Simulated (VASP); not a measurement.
Input of a VASP 6.6.1 run:

INCAR

```
PREC = Accurate
ENCUT = 520
EDIFF = 1E-6
ISMEAR = 0
SIGMA = 0.01
LREAL = F
LASPH = T
NELM = 120
ALGO = Normal
ISIF = 2
LWAVE = F
LCHARG = T
GGA = PE
LELF = T
LVHAR = T
NBANDS = 32
GGA_COMPAT = F
NELMDL = -8
```

File KPOINTS:

```
regular mesh
0
Gamma
  1 1 1
```

The input POSCAR:

```
RaH2C2O4
1.0
   10.6000000000      0.0000000000      0.0000000000
    0.0000000000     10.6000000000      0.0000000000
    0.0000000000      0.0000000000     17.3500000000
Ra O C H
1 4 2 2
Direct
    0.4998066000      0.4998066000      0.4998985600
    0.5750858500      0.5750858500      0.6419170000
    0.4245283000      0.4245283000      0.6419170000
    0.5750858500      0.4245283000      0.3578806900
    0.4245283000      0.5750858500      0.3578806900
    0.4998066000      0.4998066000      0.6758824200
    0.4998066000      0.4998066000      0.3239147000
    0.4998066000      0.4998066000      0.7404311200
    0.4998066000      0.4998066000      0.2593659900
```

Potentials or basis: VASP PAW PBE potentials, release 64 (Ra_sv, O, C, H).

Launch:

```console
$ cat potpaw_PBE.64/Ra_sv/POTCAR potpaw_PBE.64/O/POTCAR potpaw_PBE.64/C/POTCAR potpaw_PBE.64/H/POTCAR > POTCAR
$ mpirun -np 1 vasp_gam > vasp.out
```

(1) Predict the largest force.

(2) Estimate the gap between the frontier levels.

Answers

(1) 0.263 eV/Å.

(2) 3.77 eV.

Caveat: spin-orbit coupling is left out, which moves the levels of the heavy elements.

Run time: the PBE single point behind this (9 atoms in its input) took 5.4 min of wall time on one MPI rank of AMD EPYC 7R43 (Zen 3). The host was shared with other jobs, which can slow a run.
